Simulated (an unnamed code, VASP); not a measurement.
**One calculation of Sb, two programs**

The input POSCAR:

```
Sb
1.0
    2.1102243954      1.2183386227      3.6812845966
   -2.1102243954      1.2183386227      3.6812845966
    0.0000000000     -2.4366772455      3.6812845966
Sb
2
Direct
    0.7665100000      0.7665100000      0.7665100000
    0.2334900000      0.2334900000      0.2334900000
```

INCAR.step1

```
SYSTEM = Sb
PREC = Accurate ; ENCUT = 520
EDIFF = 1E-5 ; ISMEAR = -1
SIGMA = 0.05 ; LREAL = .FALSE.
LASPH = .TRUE. ; NELM = 60
ALGO = Normal ; ISIF = 2
LWAVE = .TRUE. ; GGA = PE
NBANDS = 12
```

File INCAR.step2:

```
SYSTEM = Sb
PREC = Accurate ; ENCUT = 520
EDIFF = 1E-6 ; ISMEAR = -1
SIGMA = 0.05 ; LREAL = .FALSE.
LASPH = .TRUE. ; NELM = 60
ALGO = Normal ; ISIF = 2
LWAVE = .FALSE. ; LCHARG = .TRUE.
GGA = B5 ; LHFCALC = .TRUE.
AEXX = 0.5 ; ALDAX = 0.5
AGGAX = 0.5 ; AGGAC = 1.0
ALDAC = 0.0 ; PRECFOCK = Normal
LELF = .TRUE. ; LVHAR = .TRUE.
ISTART = 1 ; NBANDS = 12
```

KPOINTS

```
regular mesh
0
G
  4 4 4
  0 0 0
```

The input input.yaml:

```yaml
crystal:
  lattice:
    - [2.1102243954, 1.2183386227, 3.6812845966]
    - [-2.1102243954, 1.2183386227, 3.6812845966]
    - [0.0, -2.4366772455, 3.6812845966]
  atoms:
    - { symbol: Sb, position: [0.76651, 0.76651, 0.76651] }
    - { symbol: Sb, position: [0.23349, 0.23349, 0.23349] }
hamiltonian:
  xc: { name: BHLYP }
  pseudopotentials: { kind: paw }
kpoints:
  mp_grid: { grid: [4, 4, 4] }
scf:
  occupations: { method: fermi_dirac, width: 0.05 }
output:
  forces: true
  stress: true
  eigenvalues: true
  write_density: true
  write_potential: true
  elf: true
  volumetric_format: npy
```

Alike in both runs: task single point; functional BHLYP; k mesh 4 × 4 × 4; occupations fermi-dirac, width 0.05 eV; no spin polarisation.

```csv
,VASP,unnamed code
version,VASP 6.6.1,unnamed code
potentials or method,"VASP PAW PBE potentials, release 64 (Sb)",unnamed-code PAW
plane-wave cutoff (eV),520,420
valence electrons in the cell,10,30
```

```csv
,VASP,unnamed code,unnamed code less VASP
gap on the k mesh at the Fermi level (eV),1.46,1.33,-0.130
least direct gap on the mesh (eV),1.46,1.33,-0.130
pressure (GPa),3.5,7.8,+4.26
"traceless stress, the component that is largest in VASP (GPa)",0.00,-0.45,-0.446
rms of the force components (eV/Å),0.511,0.291,-0.2193
```

VASP's potentials were made for PBE, not for BHLYP. Atom by atom the forces differ by 0.219 eV/Å (rms over components). VASP's potentials hold 10 valence electrons a cell and the unnamed code's 30, so a difference there can come from the potentials and not from the codes.

The k mesh is coarse, so the values compare programs but aren't converged. Neither program's run includes spin-orbit coupling.

Time and hardware:

|  | VASP | unnamed code |
| --- | --- | --- |
| wall time | not given | 20 s |
| run on | 1 core | 2 threads |
| processor | AMD EPYC 9R45 (Zen 5) | AMD EPYC 7B13 (Zen 3) |
| launch command | `mpirun -np 1 vasp_std > vasp.out` | `dft run input.yaml --threads 2 --pin off --max-ram 5632MiB --backend cpu --events-out ev --progress --plain --runs-dir out` |

Each time is that of a single run on a host shared with other jobs, which can slow it. A run may also have computed things that aren't shown. The unnamed code was a development build.
